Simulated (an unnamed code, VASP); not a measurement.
# SiNi in VASP and in the unnamed code

```
Si Ni
1.0
     5.08783    0.00000    0.00000
     0.00000    3.35777    0.00000
     0.00000    0.00000    5.52783
Si Ni
4 4
Cartesian
  1.6354 2.5608 0.4785
  0.9085 0.7969 3.2424
  4.1793 2.5608 2.2855
  3.4525 0.7969 5.0494
  0.0473 0.8894 1.0358
  2.4966 2.4683 3.7998
  2.5912 0.8894 1.7281
  5.0405 2.4683 4.4920
```

Change from the starting cell: mode 4 (156.1 1/cm) frozen in, largest displacement +0.050 Å.

Alike in both runs: task single point; functional PBEsol; k mesh 8 × 12 × 8; occupations gaussian, width 0.15 eV; no spin polarisation.

|  | VASP | unnamed code |
| --- | --- | --- |
| version | VASP 6.6.1 | unnamed code |
| potentials or method | VASP PAW PBE potentials, release 64 (Si, Ni) | scalar-relativistic, plane waves, PAW |
| plane-wave cutoff (eV) | 520 | 420 |
| valence electrons in the cell | 56 | 88 |

VASP gave:

* gap on the k mesh at the Fermi level (eV): none
* pressure (GPa): 0.3
* traceless stress, the component that is largest in VASP (GPa): -0.13
* rms of the force components (eV/Å): 0.116

**Question.** Which values does the unnamed code return?

**Answer.** gap on the k mesh at the Fermi level (eV): none; pressure (GPa): 0.1; traceless stress, the component that is largest in VASP (GPa): -0.16; rms of the force components (eV/Å): 0.117.

VASP's potentials were made for PBE, not for PBEsol. Atom by atom the forces differ by 0.006 eV/Å (rms over components). A gap of «none» marks a metal or a gap that the smearing closes. VASP's potentials hold 56 valence electrons a cell and the unnamed code's 88, so a difference there can come from the potentials and not from the codes.

Run times:

- unnamed code: 23 s of wall time on 2 threads of an Intel Xeon Platinum 8375C (Ice Lake), started by `dft run input.yaml --threads 2 --pin off --max-ram 5120MiB --backend cpu --events-out ev --progress --plain --runs-dir out`.

Each time is that of a single run on a host shared with other jobs, which can slow it. A time includes anything else that the run computed. The unnamed code was a development build. These times show the scale of the cost.
